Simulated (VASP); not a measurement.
# Sc in VASP: single point with PBEsol

Aim: the single point of Sc with PBEsol.

Program: VASP 6.6.1. These are calculated values, not measurements. Logs are shortened: lines on timing, memory, paths and dates and some standing lists are left out, and cuts for length are marked.

## 1. The cell of the first run

The cell holds a slab with vacuum, 3 atoms: a = 3.141 Å, b = 3.141 Å, c = 25.415 Å, α = 90.00°, β = 90.00°, γ = 120.00°.

## 2. Single point, PBEsol

The input, INCAR:

```
SYSTEM = Sc
ALGO = Normal
DIPOL = 0.5 0.5 0.376
EDIFF = 1E-6
ENCUT = 400
GGA = PS
GGA_COMPAT = .False.
IDIPOL = 3
ISIF = 2
ISMEAR = 1
LASPH = .True.
LCHARG = .False.
LDIPOL = .True.
LREAL = .False.
LWAVE = .False.
NBANDS = 24
NELM = 120
NELMDL = -8
PREC = Accurate
SIGMA = 0.1
```

The input, KPOINTS:

```
k-points
0
Gamma
  12 12 1
  0 0 0
```

The input, POSCAR:

```
Sc
1.0
    3.1406560129      0.0000000000      0.0000000000
   -1.5703280064      2.7198878918      0.0000000000
    0.0000000000      0.0000000000     25.4149690372
Sc
3
Direct
    0.3333333333      0.6666666667      0.2754282325
    0.6666666667      0.3333333333      0.3756608754
    0.3333333333      0.6666666667      0.4780087819
```

Potentials or basis: VASP PAW PBE potentials, release 64 (Sc_sv).

Command:

```console
$ cat potpaw_PBE.64/Sc_sv/POTCAR > POTCAR
$ mpirun -np 1 vasp_std > vasp.out
```

OUTCAR:

```text
SYSTEM = Sc
   EDIFF = 1E-6
   ENCUT = 400
   GGA = PS
   ISIF = 2
   ISMEAR = 1
   LASPH = .True.
   LREAL = .False.
   NELM = 120
   NELMDL = -8
   PREC = Accurate

 ion  position               nearest neighbor table
   1  0.333  0.667  0.275-   2 3.13   2 3.13   2 3.13
   2  0.667  0.333  0.376-   1 3.13   1 3.13   1 3.13   3 3.17   3 3.17   3 3.17
   3  0.333  0.667  0.478-   2 3.17   2 3.17   2 3.17

  LATTYP: Found a hexagonal cell.
 ALAT       =     3.1406560129
 C/A-ratio  =     8.0922485407

  Lattice vectors:

 A1 = (   3.1406560129,   0.0000000000,   0.0000000000)
 A2 = (  -1.5703280064,   2.7198878918,   0.0000000000)
 A3 = (   0.0000000000,   0.0000000000,  25.4149690372)

Analysis of symmetry for initial positions (statically):
=====================================================================
 Subroutine PRICEL returns:
 Original cell was already a primitive cell.

 Routine SETGRP: Setting up the symmetry group for a
 hexagonal supercell.

 Subroutine GETGRP returns: Found  6 space group operations
 (whereof  6 operations were pure point group operations)
 out of a pool of 24 trial point group operations.

The static configuration has the point symmetry C_3v.

Analysis of symmetry for dynamics (positions and initial velocities):
=====================================================================
 Subroutine PRICEL returns:
 Original cell was already a primitive cell.

 Routine SETGRP: Setting up the symmetry group for a
 hexagonal supercell.

 Subroutine GETGRP returns: Found  6 space group operations
 (whereof  6 operations were pure point group operations)
 out of a pool of 24 trial point group operations.

The dynamic configuration has the point symmetry C_3v.

 Subroutine INISYM returns: Found  6 space group operations
 (whereof  6 operations are pure point group operations),
 and found     1 'primitive' translations

----------------------------------------------------------------------------------------

                                     Primitive cell

  volume of cell :     217.1006

  direct lattice vectors                    reciprocal lattice vectors
     3.140656013  0.000000000  0.000000000     0.318404816  0.183831106  0.000000000
    -1.570328006  2.719887892  0.000000000     0.000000000  0.367662212  0.000000000
     0.000000000  0.000000000 25.414969037     0.000000000  0.000000000  0.039346890

  length of vectors
     3.140656013  3.140656013 25.414969037     0.367662212  0.367662212  0.039346890

  position of ions in fractional coordinates (direct lattice)
     0.333333333  0.666666667  0.275428232
     0.666666667  0.333333333  0.375660875
     0.333333333  0.666666667  0.478008782

  ion indices of the primitive-cell ions
   primitive index   ion index
                 1           1
                 2           2
                 3           3

----------------------------------------------------------------------------------------

 KPOINTS: k-points

Automatic generation of k-mesh.
 Grid dimensions read from file:
 generate k-points for:   12   12    1

 Generating k-lattice:

  Cartesian coordinates                     Fractional coordinates (reciprocal lattice)
     0.026533735  0.015319259  0.000000000     0.083333333  0.000000000  0.000000000
     0.000000000  0.030638518  0.000000000     0.000000000  0.083333333  0.000000000
     0.000000000  0.000000000  0.039346890     0.000000000  0.000000000  1.000000000

  Length of vectors
     0.030638518  0.030638518  0.039346890

  Shift w.r.t. Gamma in fractional coordinates (k-lattice)
     0.000000000  0.000000000  0.000000000

 Subroutine IBZKPT returns following result:
 ===========================================

 Found     19 irreducible k-points:

 Following reciprocal coordinates:
            Coordinates               Weight
  0.000000  0.000000  0.000000      1.000000
  0.083333  0.000000  0.000000      6.000000
  0.166667  0.000000  0.000000      6.000000
  0.250000  0.000000  0.000000      6.000000
  0.333333  0.000000  0.000000      6.000000
  0.416667  0.000000  0.000000      6.000000
[... 11 lines left out ...]
  0.333333  0.250000  0.000000     12.000000
  0.333333  0.333333  0.000000      2.000000
   k-points           NKPTS =     19   k-points in BZ     NKDIM =     19   number of bands    NBANDS=     24
   number of dos      NEDOS =    301   number of ions     NIONS =      3
   total plane-waves  NPLWV =  67200
   dimension x,y,z NGX =    20 NGY =   20 NGZ =  168
   dimension x,y,z NGXF=    40 NGYF=   40 NGZF=  336
   ions per type =               3
   NGX,Y,Z   is equivalent  to a cutoff of  10.59, 10.59, 10.99 a.u.
   NGXF,Y,Z  is equivalent  to a cutoff of  21.17, 21.17, 21.98 a.u.
 SYSTEM =  Sc
   PREC   = accura    normal or accurate (medium, high low for compatibility)
   ISTART =      0    job   : 0-new  1-cont  2-samecut
   ICHARG =      2    charge: 1-file 2-atom 10-const
   ISPIN  =      1    spin polarized calculation?
   LNONCOLLINEAR =      F non collinear calculations
   LSORBIT =      F    spin-orbit coupling
   LASPH  =      T    aspherical Exc in radial PAW
   ENCUT  =  400.0 eV  29.40 Ry    5.42 a.u.   5.12  5.12 41.45*2*pi/ulx,y,z
   NELM   =    120;   NELMIN=  2; NELMDL= -8     # of ELM steps
   EDIFF  = 0.1E-05   stopping-criterion for ELM
   LREAL  =      F    real-space projection
   EDIFFG = 0.1E-04   stopping-criterion for IOM
   NSW    =      0    number of steps for IOM
   IBRION =     -1    ionic relax: 0-MD 1-quasi-New 2-CG
   NFREE  =      0    steps in history (QN), initial steepest desc. (CG)
   ISIF   =      2    stress and relaxation
   ISYM   =      2    0-nonsym 1-usesym 2-fastsym
   POTIM  = 0.5000    time-step for ionic-motion
   TEBEG  =    0.0;   TEEND  =   0.0 temperature during run
   PSTRESS=    0.0 pullay stress
   NELECT =      33.0000    total number of electrons
   NUPDOWN=      -1.0000    fix difference up-down
   EMIN   =  10.00;   EMAX   =-10.00  energy-range for DOS
   EFERMI =   0.00;   METHOD = LEGACY
   ISMEAR =     1;   SIGMA  =   0.10  broadening in eV -4-tet -1-fermi 0-gaus
   EFERMI_NEDOS =   21; number of points for ismear=-14 and -15
   IALGO  =     38    algorithm
   IMIX   =      4    mixing-type and parameters
     AMIX     =   0.40;   BMIX     =  1.00
     AMIX_MAG =   1.60;   BMIX_MAG =  1.00
  volume/ion in A,a.u.               =      72.37       488.36
  Fermi-wavevector in a.u.,A,eV,Ry     =   0.873694  1.651042 10.385878  0.763341
  Thomas-Fermi vector in A             =   1.993120
   LORBIT       =      0    0 simple, 1 ext, 2 COOP (PROOUT), +10 PAW based schemes
   GGA     = PS    functional components
   LHFCALC =     F    Hartree Fock is set to
   AEXX    =    0.0000 exact exchange contribution
   IVDW    =     0    specifies the selected vdW correction
   LEPSILON=     F    determine dielectric tensor
   LRPA    =     F    only Hartree local field effects (RPA)
 non-spin polarized calculation
 Methfessel and Paxton  Order N= 1 SIGMA  =   0.10
  energy-cutoff  :      400.00
  volume of cell :      217.10
 maximum number of plane-waves:      3969
   NGX = 11   NGY = 11   NGZ = 83

 dipolmoment           0.000000      0.000000     -0.002220 electrons x Angstroem

 number of electron      32.9999997 magnetization

 dipolmoment           0.000000      0.000000      0.002478 electrons x Angstroem

 Free energy of the ion-electron system (eV)
  ---------------------------------------------------
  ext. energy  EPLUGINS =         0.00000000
  ---------------------------------------------------
  free energy    TOTEN  =       -18.18264044 eV

  energy without entropy =      -18.18203444  energy(sigma->0) =      -18.18243844

 E-fermi :  -1.0892     XC(G=0):  -3.9772

 val. band max:       -1.1056674442   @ k =   0.2500   0.0833   0.0000
 cond. band min:      -1.0785764259   @ k =   0.0000   0.0000   0.0000
 fundamental gap:      0.0270910184
 Fermi energy:        -1.0891866026

 k-point     1 :       0.0000    0.0000    0.0000
  band No.  band energies     occupation
      1     -50.3947      2.00000
      2     -50.3454      2.00000
      3     -49.8198      2.00000
      4     -29.2234      2.00000
      5     -29.1498      2.00000
      6     -28.8757      2.00000
[... 16 lines left out ...]
     23       0.5442     -0.00000
     24       0.9482      0.00000

 k-point     2 :       0.0833    0.0000    0.0000
  band No.  band energies     occupation
      1     -50.3903      2.00000
      2     -50.3409      2.00000
      3     -49.8155      2.00000
      4     -29.2160      2.00000
      5     -29.1460      2.00000
      6     -28.9072      2.00000
[... 16 lines left out ...]
     23       0.6716     -0.00000
     24       0.8532     -0.00000

 k-point     3 :       0.1667    0.0000    0.0000
  band No.  band energies     occupation
      1     -50.3783      2.00000
      2     -50.3288      2.00000
      3     -49.8039      2.00000
      4     -29.1959      2.00000
      5     -29.1356      2.00000
      6     -28.9919      2.00000
[... 16 lines left out ...]
     23       0.9020     -0.00000
     24       1.0361      0.00000
[... 379 lines left out ...]
 k-point    18 :       0.3333    0.2500    0.0000
  band No.  band energies     occupation
      1     -50.3227      2.00000
      2     -50.2727      2.00000
      3     -49.7501      2.00000
      4     -29.2465      2.00000
      5     -29.2033      2.00000
      6     -29.1183      2.00000
[... 16 lines left out ...]
     23       1.1743      0.00000
     24       2.0098      0.00000

 k-point    19 :       0.3333    0.3333    0.0000
  band No.  band energies     occupation
      1     -50.3205      2.00000
      2     -50.2705      2.00000
      3     -49.7480      2.00000
      4     -29.1962      2.00000
      5     -29.1868      2.00000
      6     -29.1503      2.00000
[... 16 lines left out ...]
     23       1.2539      0.00000
     24       2.0309      0.00000

------------------------ aborting loop because EDIFF is reached ----------------------------------------

 vacuum level on the upper side and lower side of the slab       (xc-potential included)        -0.215        -0.262

  FORCE on cell =-STRESS in cart. coord.  units (eV):
  Direction    XX          YY          ZZ          XY          YZ          ZX
  --------------------------------------------------------------------------------------
  -------------------------------------------------------------------------------------
  Total        1.3508858      1.3508858     -0.1051014      0.0000000      0.0000000     -0.0000000
  in kB        9.9693826      9.9693826     -0.7756359      0.0000000      0.0000000     -0.0000000
  external PRESSURE =       6.3877097 kB  Pullay stress =       0.0000000 kB

 VOLUME and BASIS-vectors are now :
 -----------------------------------------------------------------------------
  energy-cutoff  :      400.00
  volume of cell :      217.10
      direct lattice vectors                 reciprocal lattice vectors
     3.140656013  0.000000000  0.000000000     0.318404816  0.183831106  0.000000000
    -1.570328006  2.719887892  0.000000000     0.000000000  0.367662212  0.000000000
     0.000000000  0.000000000 25.414969037     0.000000000  0.000000000  0.039346890

 POSITION                                       TOTAL-FORCE (eV/Angst)
 -----------------------------------------------------------------------------------
     -0.00000      1.81326      7.00000         0.000000      0.000000     -0.041312
      1.57033      0.90663      9.54741         0.000000     -0.000000      0.099755
     -0.00000      1.81326     12.14858        -0.000000      0.000000     -0.058443
 -----------------------------------------------------------------------------------
    total drift:                                0.000000     -0.000000      0.000195

  FREE ENERGIE OF THE ION-ELECTRON SYSTEM (eV)
  ---------------------------------------------------
  free  energy   TOTEN  =       -18.1826404410 eV

  energy  without entropy=      -18.1820344415  energy(sigma->0) =      -18.18243844

 vacuum level on the upper side and lower side of the slab         2.356         2.306
```

Wall time 2.3 min (1 thread of Intel Xeon 8481C, shared host); peak memory 0.26 GiB.

Results:

```
Free energy            : -18.1826 eV
Largest force          : 0.100 eV/Å
Band gap on the k mesh : zero (an odd number of electrons rules out a gap without spin polarisation)
```

Forces in eV/Å, atoms in the order of the input:
```
Sc   0.000  0.000 -0.041
Sc   0.000  0.000  0.100
Sc   0.000  0.000 -0.058
```

Levels at points of the mesh, in eV from the Fermi level:
```
           k point  band 14  band 15  band 16  band 17  band 18  band 19  band 20  band 21
(0.00, 0.00, 0.00)    -3.83    -2.45     0.01     0.07     0.64     1.38     1.57     1.57
(0.50, 0.00, 0.00)    -1.46    -1.24    -0.53    -0.21     0.51     0.81     1.46     1.61
```

Caveat: the PAW data sets were made with another functional, which shifts forces and pressure a little.

The gap in the log of VASP goes by the Fermi energy; the results here count the filled bands.